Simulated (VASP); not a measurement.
The system is Bi4Te.

```
Bi Te
1.0
     5.57550    0.00000    0.00000
     0.00000    5.57550    0.00000
     0.00000    0.00000    5.57550
Bi Te
4 1
Cartesian
  1.3939 1.3939 1.3939
  4.1816 4.1816 1.3939
  1.3939 4.1816 4.1816
  4.1816 1.3939 4.1816
  0.0000 0.0000 0.0000
```

The cell was generated, and may not be a known phase.

* Program: VASP 6.6.1
* Task: relaxation of cell and atoms
* Functional: PBE
* Potentials or basis: VASP PAW PBE potentials, release 64 (Bi_d, Te)
* Cutoff: 600 eV
* k mesh: 4 × 4 × 4
* Occupations: gaussian, width 0.1 eV
* Spin: no spin polarisation

At the start: pressure 20.5 GPa; volume 34.66 Å³/atom.

Q: Where does the relaxation end?

A: Over 16 steps the energy falls by 1364.4 meV/atom and the volume is 40.47 Å³/atom (+16.8 %); space group P-43m (No. 215, to 0.1 Å) before and after.

Step by step:
```
step  energy change (eV)  largest force (eV/Å)  pressure (GPa)  volume (Å³)
   1              0.0000                8.2295           20.47       173.32
   2             -3.2788                0.6854           -5.55       309.84
   3             -5.1549                1.0578           -3.16       233.20
   4             -5.1722                1.1417           -2.86       230.28
   5             -5.1800                1.3112           -2.24       225.08
   6             -5.7011                1.3741           -1.53       209.89
   7             -6.2017                0.3481            6.12       168.43
   8             -6.2883                1.1651            1.29       185.24
   9             -6.3367                0.9722            2.59       179.25
  10             -6.6402                0.3212            2.17       184.18
  11             -6.7189                0.2250            2.63       187.85
  12             -6.7954                0.2504           -1.09       208.26
  13             -6.8198                0.1009           -0.01       201.11
  14             -6.8197                0.1055           -0.07       201.38
  15             -6.8214                0.0624           -0.06       201.87
  16             -6.8222                0.0188           -0.04       202.36
```

Final structure:
```
CELL_PARAMETERS angstrom
5.87097 0.00000 0.00000
0.00000 5.87097 0.00000
0.00000 0.00000 5.87097
ATOMIC_POSITIONS crystal
Bi 0.30868 0.30868 0.30868
Bi 0.69132 0.69132 0.30868
Bi 0.30868 0.69132 0.69132
Bi 0.69132 0.30868 0.69132
Te 0.00000 0.00000 0.00000
```

Caveat: the volume moved by over 15 % at a fixed basis, so the end points are rough.

The PBE cell relaxation behind this (5 atoms in its input) took 9.8 min (wall time) on one MPI rank of Intel Xeon Platinum 8488C (Sapphire Rapids). The command was `mpirun -np 1 vasp_std > vasp.out`. The host was shared with other jobs.
